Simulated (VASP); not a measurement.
HfRu3:

```xyz
4
Lattice="3.9558 0.0000 0.0000 0.0000 3.9558 0.0000 0.0000 0.0000 3.9558" Properties=species:S:1:pos:R:3 pbc="T T T"
Hf    0.0000    0.0000    0.0000
Ru    0.0000    1.9779    1.9779
Ru    1.9779    0.0000    1.9779
Ru    1.9779    1.9779    0.0000
```

- Program: VASP 6.6.1
- Task: relaxation of cell and atoms
- Functional: PBEsol
- Dispersion: D3(BJ)
- Potentials or basis: VASP PAW PBE potentials, release 64 (Hf_pv, Ru_pv)
- Cutoff: 600 eV
- k mesh: 7 × 7 × 7
- Occupations: fermi-dirac, width 0.05 eV
- Spin: no spin polarisation

At the start: pressure -16.4 GPa; volume 15.48 Å³/atom.

**Question.** Where does the relaxation end?

**Answer.** Over 7 steps the energy falls by 56.7 meV/atom and the volume is 14.44 Å³/atom (-6.7 %); space group Pm-3m (No. 221, to 0.1 Å) before and after.

Step by step:
| step | energy change (eV) | largest force (eV/Å) | pressure (GPa) | volume (Å³) |
| --- | --- | --- | --- | --- |
| 1 | 0.0000 | 0.0000 | -16.44 | 61.90 |
| 2 | 1.4275 | 0.0000 | 68.44 | 48.74 |
| 3 | -0.2259 | 0.0000 | -1.23 | 58.01 |
| 4 | -0.2269 | 0.0000 | -0.26 | 57.81 |
| 5 | -0.2269 | 0.0000 | 0.12 | 57.73 |
| 6 | -0.2269 | 0.0000 | -0.24 | 57.80 |
| 7 | -0.2269 | 0.0000 | 0.00 | 57.75 |

Final structure:
```yaml
crystal:
  lattice:
    - [3.86538, 0.00000, 0.00000]
    - [0.00000, 3.86538, 0.00000]
    - [0.00000, 0.00000, 3.86538]
  atoms:
    - { symbol: Hf, position: [0.00000, 0.00000, 0.00000] }
    - { symbol: Ru, position: [0.00000, 0.50000, 0.50000] }
    - { symbol: Ru, position: [0.50000, 0.00000, 0.50000] }
    - { symbol: Ru, position: [0.50000, 0.50000, 0.00000] }
```

Caveat: the PAW data sets were made with another functional, which shifts forces and pressure a little.

The PBEsol+D3(BJ) cell relaxation behind this (4 atoms in its input) took 2.8 min of wall time on one MPI rank of Intel Xeon 8481C. The command was `mpirun -np 1 vasp_std > vasp.out`. The host was shared, so the time is rough.
